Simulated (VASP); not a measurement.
The system is Ge.

```xyz
2
Lattice="3.0032 0.0000 0.0000 -1.5016 2.6008 0.0000 0.0000 0.0000 4.8651" Properties=species:S:1:pos:R:3 pbc="T T T"
Ge    0.0000    1.7339    1.2163
Ge    1.5016    0.8669    3.6488
```

This isn't the form of Ge at room conditions, which is diamond.

* Program: VASP 6.6.1
* Task: relaxation of cell and atoms
* Functional: PBE
* Potentials or basis: VASP PAW PBE potentials, release 64 (Ge_d)
* Cutoff: 600 eV
* k mesh: 14 × 14 × 8
* Occupations: fermi-dirac, width 0.1 eV
* Spin: no spin polarisation

At the start: pressure 1.5 GPa; volume 19.00 Å³/atom.

**Question.** Where does the relaxation end?

**Answer.** Over 9 steps the energy falls by 10.7 meV/atom and the volume is 19.40 Å³/atom (+2.1 %); space group P6_3/mmc (No. 194, to 0.1 Å) before and after.

Step by step:
| step | energy change (eV) | largest force (eV/Å) | pressure (GPa) | volume (Å³) |
| --- | --- | --- | --- | --- |
| 1 | 0.0000 | 0.0000 | 1.49 | 38.00 |
| 2 | -0.0121 | 0.0000 | -0.15 | 38.98 |
| 3 | -0.0135 | 0.0000 | -1.20 | 39.61 |
| 4 | -0.0195 | 0.0000 | -1.01 | 39.40 |
| 5 | -0.0195 | 0.0000 | -0.97 | 39.38 |
| 6 | -0.0213 | 0.0000 | 0.27 | 38.61 |
| 7 | -0.0214 | 0.0000 | 0.04 | 38.78 |
| 8 | -0.0214 | 0.0000 | -0.06 | 38.80 |
| 9 | -0.0214 | 0.0000 | -0.01 | 38.79 |

Final structure:
```
CELL_PARAMETERS angstrom
2.96858 0.00000 0.00000
-1.48429 2.57087 0.00000
0.00000 0.00000 5.08329
ATOMIC_POSITIONS crystal
Ge 0.33333 0.66667 0.25000
Ge 0.66667 0.33333 0.75000
```

Timing: the PBE cell relaxation behind this (2 atoms in its input) took 3.6 min (wall time) on one MPI rank of Intel Xeon Platinum 8488C (Sapphire Rapids). Command: `mpirun -np 1 vasp_std > vasp.out`. The host was shared with other jobs.
